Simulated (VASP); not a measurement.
A run of VASP 6.6.1 is set up as follows.

Contents of INCAR:

```
PREC = Accurate
ENCUT = 600
EDIFF = 1E-6
ISMEAR = 0
SIGMA = 0.1
LREAL = False
LASPH = True
NELM = 100
ALGO = Normal
ISIF = 3
LWAVE = False
LCHARG = False
GGA = PE
IVDW = 12
IBRION = 2
NSW = 100
EDIFFG = -0.002
```

KPOINTS

```
Automatic mesh
0
Gamma
  15 15 12
```

Contents of POSCAR:

```
HfB2
1.0
    3.1400000000      0.0000000000      0.0000000000
   -1.5700000000      2.7193197679      0.0000000000
    0.0000000000      0.0000000000      3.4800000000
Hf B
1 2
Direct
    0.0000000000      0.0000000000      0.0000000000
    0.3333333333      0.6666666667      0.5000000000
    0.6666666667      0.3333333333      0.5000000000
```

Potentials or basis: VASP PAW PBE potentials, release 64 (Hf_pv, B).

Command:

```bash
$ cat potpaw_PBE.64/Hf_pv/POTCAR potpaw_PBE.64/B/POTCAR > POTCAR
$ mpirun -np 1 vasp_std > vasp.out
```

(1) Predict the dispersion energy per atom.

(2) Estimate the band gap on the k mesh.

(3) What does it give for the relaxed volume?

## Answers

(1) -0.369 eV.

(2) zero (bands 8 and 9 overlap by 1.06 eV).

(3) 9.71 Å³/atom.

Caveat: spin-orbit coupling is left out, which moves the levels of the heavy elements.

The PBE+D3(BJ) cell relaxation behind this (3 atoms in its input) took 4 min of wall time on one MPI rank of Intel Xeon 6975P-C (Granite Rapids). The host was shared with other jobs, which can slow a run.
